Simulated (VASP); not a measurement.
# Ga16As16H (a cell with a defect) in VASP: notebook

The runs below take Ga16As16H (a cell with a defect) through single point, with PBE.

All numbers are computed with VASP 6.6.1; they aren't measurements. Logs are shortened: lines on timing, memory, paths and dates and some standing lists are left out, and cuts for length are marked.

### 1 The cell of the first run

The cell holds a defect, 33 atoms: a = 9.812 Å, b = 9.812 Å, c = 9.812 Å, α = 109.47°, β = 109.47°, γ = 109.47°.

### 2 Single point, PBE

Input file INCAR:

```
ALGO = Normal
EDIFF = 1E-6
ENCUT = 400
GGA = PE
GGA_COMPAT = F
ISIF = 2
ISMEAR = 0
LASPH = T
LCHARG = F
LREAL = Auto
LWAVE = F
NBANDS = 166
NELECT = 290.0
NELM = 120
PREC = Accurate
SIGMA = 0.01
```

Input file KPOINTS:

```
Automatic mesh
0
Gamma
  1 1 1
  0.25 0.25 0.25
```

Input file POSCAR:

```
Ga16As16H
1.0
   -5.6649742000      5.6649742000     -5.6649742000
    5.6649742000      5.6649742000      5.6649742000
    5.6649742000     -5.6649742000     -5.6649742000
Ga As H
16 16 1
Direct
    0.0029014616     -0.0021641316      0.0000000000
   -0.0029014616      0.2470985384      0.7449344068
   -0.0029014616      0.4949344068      0.4970985384
    0.0029014616      0.7500000000      0.2478358684
    0.2521641316      0.0050655932      0.7521641316
    0.2449344068      0.2470985384      0.4970985384
    0.2521641316      0.5021641316      0.2550655932
    0.2725232087      0.7500000000      0.0000000000
    0.5000000000     -0.0021641316      0.5029014616
    0.5000000000      0.2529014616      0.2478358684
    0.5000000000      0.5225232087      0.0000000000
    0.5000000000      0.7500000000      0.7725232087
    0.7274767913     -0.0225232087      0.2274767913
    0.7478358684      0.2529014616      0.0000000000
    0.7550655932      0.5021641316      0.7521641316
    0.7478358684      0.7500000000      0.5029014616
    0.0000000000      0.0000000000      0.7500000000
   -0.0099028528      0.2400971472      0.4900971472
    0.0000000000      0.5000000000      0.2500000000
    0.0099028528      0.7500000000      0.0000000000
    0.2500000000      0.0000000000      0.5000000000
    0.2500000000      0.2500000000      0.2500000000
    0.2439235144      0.4939235144      0.0000000000
    0.2439235144      0.7500000000      0.7439235144
    0.5000000000      0.0060764856      0.2560764856
    0.5000000000      0.2599028528      0.0000000000
    0.5000000000      0.4939235144      0.7439235144
    0.5000000000      0.7500000000      0.5099028528
    0.7560764856      0.0060764856      0.0000000000
    0.7500000000      0.2500000000      0.7500000000
    0.7500000000      0.5000000000      0.5000000000
    0.7560764856      0.7500000000      0.2560764856
    0.5000000000      0.7500000000      0.0000000000
```

Potentials or basis: VASP PAW PBE potentials, release 64 (Ga_d, As, H).

Started as:

```console
$ cat potpaw_PBE.64/Ga_d/POTCAR potpaw_PBE.64/As/POTCAR potpaw_PBE.64/H/POTCAR > POTCAR
$ mpirun -np 1 vasp_std > vasp.out
```

OUTCAR:

```text
EDIFF = 1E-6
   ENCUT = 400
   GGA = PE
   ISIF = 2
   ISMEAR = 0
   LASPH = T
   LREAL = Auto
   NELECT = 290.0
   NELM = 120
   PREC = Accurate

 ion  position               nearest neighbor table
   1  0.003  0.998  0.000-  29 2.45  22 2.45  17 2.45  20 2.46
   2  0.997  0.247  0.745-  23 2.45  17 2.45  30 2.45  18 2.46
   3  0.997  0.495  0.497-  24 2.45  19 2.45  31 2.45  18 2.46
   4  0.003  0.750  0.248-  32 2.45  21 2.45  19 2.45  20 2.46
   5  0.252  0.005  0.752-  24 2.45  21 2.45  17 2.45  26 2.46
   6  0.245  0.247  0.497-  27 2.45  22 2.45  21 2.45  18 2.46
[... 24 lines left out ...]
  31  0.750  0.500  0.500-  15 2.45  10 2.45  16 2.45   3 2.45
  32  0.756  0.750  0.256-  11 2.43  13 2.43   4 2.45  16 2.45
  33  0.500  0.750  0.000-

  LATTYP: Found a body centered cubic cell.
 ALAT       =    11.3299484000

  Lattice vectors:

 A1 = (  -5.6649742000,   5.6649742000,  -5.6649742000)
 A2 = (   5.6649742000,   5.6649742000,   5.6649742000)
 A3 = (   5.6649742000,  -5.6649742000,  -5.6649742000)

Analysis of symmetry for initial positions (statically):
=====================================================================
 Subroutine PRICEL returns:
 Original cell was already a primitive cell.

 Routine SETGRP: Setting up the symmetry group for a
 body centered cubic supercell.

 Subroutine GETGRP returns: Found 24 space group operations
 (whereof  2 operations were pure point group operations)
 out of a pool of 48 trial point group operations.

The static configuration has the point symmetry C_1h.
 The point group associated with its full space group is T_d .

Analysis of symmetry for dynamics (positions and initial velocities):
=====================================================================
 Subroutine PRICEL returns:
 Original cell was already a primitive cell.

 Routine SETGRP: Setting up the symmetry group for a
 body centered cubic supercell.

 Subroutine GETGRP returns: Found 24 space group operations
 (whereof  2 operations were pure point group operations)
 out of a pool of 48 trial point group operations.

The dynamic configuration has the point symmetry C_1h.
 The point group associated with its full space group is T_d .

 Subroutine INISYM returns: Found 24 space group operations
 (whereof  2 operations are pure point group operations),
 and found     1 'primitive' translations

----------------------------------------------------------------------------------------

                                     Primitive cell

  volume of cell :     727.1999

  direct lattice vectors                    reciprocal lattice vectors
    -5.664974200  5.664974200 -5.664974200     0.000000000  0.088261655 -0.088261655
     5.664974200  5.664974200  5.664974200     0.088261655  0.088261655  0.000000000
     5.664974200 -5.664974200 -5.664974200     0.088261655  0.000000000 -0.088261655

  length of vectors
     9.812023138  9.812023138  9.812023138     0.124820830  0.124820830  0.124820830

  position of ions in fractional coordinates (direct lattice)
     0.002901462  0.997835868  0.000000000
     0.997098538  0.247098538  0.744934407
     0.997098538  0.494934407  0.497098538
     0.002901462  0.750000000  0.247835868
     0.252164132  0.005065593  0.752164132
     0.244934407  0.247098538  0.497098538
[... 25 lines left out ...]
     0.756076486  0.750000000  0.256076486
     0.500000000  0.750000000  0.000000000

  ion indices of the primitive-cell ions
   primitive index   ion index
                 1           1
                 2           2
                 3           3
                 4           4
                 5           5
                 6           6
[... 25 lines left out ...]
                32          32
                33          33

----------------------------------------------------------------------------------------

 KPOINTS: Automatic mesh

Automatic generation of k-mesh.
 Grid dimensions read from file:
 generate k-points for:    1    1    1

 Generating k-lattice:

  Cartesian coordinates                     Fractional coordinates (reciprocal lattice)
     0.000000000  0.088261655 -0.088261655     1.000000000  0.000000000  0.000000000
     0.088261655  0.088261655  0.000000000     0.000000000  1.000000000  0.000000000
     0.088261655  0.000000000 -0.088261655     0.000000000  0.000000000  1.000000000

  Length of vectors
     0.124820830  0.124820830  0.124820830

  Shift w.r.t. Gamma in fractional coordinates (k-lattice)
     0.250000000  0.250000000  0.250000000

 Subroutine IBZKPT returns following result:
 ===========================================

 Found      1 irreducible k-points:

 Following reciprocal coordinates:
            Coordinates               Weight
  0.250000  0.250000  0.250000      2.000000
   k-points           NKPTS =      1   k-points in BZ     NKDIM =      1   number of bands    NBANDS=    166
   number of dos      NEDOS =    301   number of ions     NIONS =     33
   total plane-waves  NPLWV = 262144
   dimension x,y,z NGX =    64 NGY =   64 NGZ =   64
   dimension x,y,z NGXF=   128 NGYF=  128 NGZF=  128
   ions per type =              16  16   1
   NGX,Y,Z   is equivalent  to a cutoff of  10.84, 10.84, 10.84 a.u.
   NGXF,Y,Z  is equivalent  to a cutoff of  21.69, 21.69, 21.69 a.u.
 SYSTEM =  unknown system
   PREC   = accura    normal or accurate (medium, high low for compatibility)
   ISTART =      0    job   : 0-new  1-cont  2-samecut
   ICHARG =      2    charge: 1-file 2-atom 10-const
   ISPIN  =      1    spin polarized calculation?
   LNONCOLLINEAR =      F non collinear calculations
   LSORBIT =      F    spin-orbit coupling
   LASPH  =      T    aspherical Exc in radial PAW
   ENCUT  =  400.0 eV  29.40 Ry    5.42 a.u.  16.00 16.00 16.00*2*pi/ulx,y,z
   NELM   =    120;   NELMIN=  2; NELMDL= -5     # of ELM steps
   EDIFF  = 0.1E-05   stopping-criterion for ELM
   LREAL  =      T    real-space projection
   EDIFFG = 0.1E-04   stopping-criterion for IOM
   NSW    =      0    number of steps for IOM
   IBRION =     -1    ionic relax: 0-MD 1-quasi-New 2-CG
   NFREE  =      0    steps in history (QN), initial steepest desc. (CG)
   ISIF   =      2    stress and relaxation
   ISYM   =      2    0-nonsym 1-usesym 2-fastsym
   POTIM  = 0.5000    time-step for ionic-motion
   TEBEG  =    0.0;   TEEND  =   0.0 temperature during run
   PSTRESS=    0.0 pullay stress
   NELECT =     290.0000    total number of electrons
   NUPDOWN=      -1.0000    fix difference up-down
   EMIN   =  10.00;   EMAX   =-10.00  energy-range for DOS
   EFERMI =   0.00;   METHOD = LEGACY
   ISMEAR =     0;   SIGMA  =   0.01  broadening in eV -4-tet -1-fermi 0-gaus
   EFERMI_NEDOS =   21; number of points for ismear=-14 and -15
   IALGO  =     38    algorithm
   IMIX   =      4    mixing-type and parameters
     AMIX     =   0.40;   BMIX     =  1.00
     AMIX_MAG =   1.60;   BMIX_MAG =  1.00
  volume/ion in A,a.u.               =      22.04       148.71
  Fermi-wavevector in a.u.,A,eV,Ry     =   1.205007  2.277133 19.756228  1.452042
  Thomas-Fermi vector in A             =   2.340716
   LORBIT       =      0    0 simple, 1 ext, 2 COOP (PROOUT), +10 PAW based schemes
   GGA     = PE    functional components
   LHFCALC =     F    Hartree Fock is set to
   AEXX    =    0.0000 exact exchange contribution
   IVDW    =     0    specifies the selected vdW correction
   LEPSILON=     F    determine dielectric tensor
   LRPA    =     F    only Hartree local field effects (RPA)
 non-spin polarized calculation
 Gauss-broadening in eV      SIGMA  =   0.01
  energy-cutoff  :      400.00
  volume of cell :      727.20
 maximum number of plane-waves:     13172
 NGX is ok and might be reduce to    64
   NGX = 31   NGY = 31   NGZ = 31

 number of electron     290.0000015 magnetization

 Free energy of the ion-electron system (eV)
  ---------------------------------------------------
  ext. energy  EPLUGINS =         0.00000000
  ---------------------------------------------------
  free energy    TOTEN  =      -127.22269245 eV

  energy without entropy =     -127.22269245  energy(sigma->0) =     -127.22269245

 E-fermi :   3.4539     XC(G=0):  -9.5988

 val. band max:        3.3854172492   @ k =   0.2500   0.2500   0.2500
 cond. band min:       5.2980535165   @ k =   0.2500   0.2500   0.2500
 fundamental gap:      1.9126362673
 Fermi energy:         3.4538630186

 k-point     1 :       0.2500    0.2500    0.2500
  band No.  band energies     occupation
      1     -11.0319      2.00000
      2     -11.0319      2.00000
      3     -11.0319      2.00000
      4     -11.0247      2.00000
      5     -11.0247      2.00000
      6     -11.0247      2.00000
[... 149 lines left out ...]
    156       6.0843      0.00000
    157       6.0843      0.00000
 [bands above 157 left out]

------------------------ aborting loop because EDIFF is reached ----------------------------------------

  FORCE on cell =-STRESS in cart. coord.  units (eV):
  Direction    XX          YY          ZZ          XY          YZ          ZX
  --------------------------------------------------------------------------------------
  -------------------------------------------------------------------------------------
  Total       23.6262889     23.6262889     23.6262889     -0.0000000      0.0000000      0.0000000
  in kB       52.0537825     52.0537825     52.0537825     -0.0000000      0.0000000      0.0000000
  external PRESSURE =      52.0537825 kB  Pullay stress =       0.0000000 kB

 VOLUME and BASIS-vectors are now :
 -----------------------------------------------------------------------------
  energy-cutoff  :      400.00
  volume of cell :      727.20
      direct lattice vectors                 reciprocal lattice vectors
    -5.664974200  5.664974200 -5.664974200     0.000000000  0.088261655 -0.088261655
     5.664974200  5.664974200  5.664974200     0.088261655  0.088261655  0.000000000
     5.664974200 -5.664974200 -5.664974200     0.088261655  0.000000000 -0.088261655

 POSITION                                       TOTAL-FORCE (eV/Angst)
 -----------------------------------------------------------------------------------
      5.63628      5.66915      5.63628        -0.002794     -0.009314     -0.002794
     -0.02870      2.82831     -8.46876        -0.002794      0.009314      0.002794
     -0.02870      5.63628     -5.66080        -0.002794     -0.002794     -0.009314
      5.63628      2.86118      2.82831        -0.002794      0.002794      0.009314
      2.86118     -2.80379     -5.66080         0.002794      0.002794     -0.009314
      2.82831     -0.02870     -2.80379         0.009314     -0.002794      0.002794
[... 25 lines left out ...]
      1.41624      7.08122     -1.48509         0.000000     -0.000000     -0.031801
      1.41624      7.08122      1.41624         0.000000     -0.000000      0.000000
 -----------------------------------------------------------------------------------
    total drift:                               -0.000050     -0.000068      0.000050

  FREE ENERGIE OF THE ION-ELECTRON SYSTEM (eV)
  ---------------------------------------------------
  free  energy   TOTEN  =      -127.2226924533 eV

  energy  without entropy=     -127.2226924533  energy(sigma->0) =     -127.22269245
```

Run time: 7.6 min. Hardware: 1 thread of Intel Xeon 8259CL, shared host; peak memory 0.58 GiB.

What came out:

| Item | Value |
| --- | --- |
| Free energy | -127.2227 eV |
| Largest force | 0.032 eV/Å |

Forces on the atoms (eV/Å):
```
Ga  -0.003 -0.009 -0.003
Ga  -0.003  0.009  0.003
Ga  -0.003 -0.003 -0.009
Ga  -0.003  0.003  0.009
Ga   0.003  0.003 -0.009
Ga   0.009 -0.003  0.003
Ga   0.003  0.009 -0.003
Ga   0.018 -0.018  0.018
Ga  -0.009 -0.003 -0.003
Ga  -0.009  0.003  0.003
Ga  -0.018 -0.018 -0.018
Ga  -0.018  0.018  0.018
Ga   0.018  0.018 -0.018
Ga   0.003 -0.009  0.003
Ga   0.009  0.003 -0.003
Ga   0.003 -0.003  0.009
As   0.000  0.000  0.000
As  -0.018 -0.018  0.018
As   0.000  0.000  0.000
As  -0.018  0.018 -0.018
As   0.000  0.000  0.000
As   0.000  0.000  0.000
As   0.000 -0.032  0.000
As   0.000  0.000  0.032
As   0.032  0.000  0.000
As   0.018  0.018  0.018
As  -0.032  0.000  0.000
As   0.018 -0.018 -0.018
As   0.000  0.032  0.000
As   0.000  0.000  0.000
As   0.000  0.000  0.000
As   0.000  0.000 -0.032
H    0.000  0.000  0.000
```

Caveat: the k points lie up to 0.78 Å⁻¹ apart; the cell carries a net charge on a neutralising background, which shifts energy and pressure; the cell is charged against a uniform background, so pressure and absolute levels hang on convention.

[end of part 1 of 2]
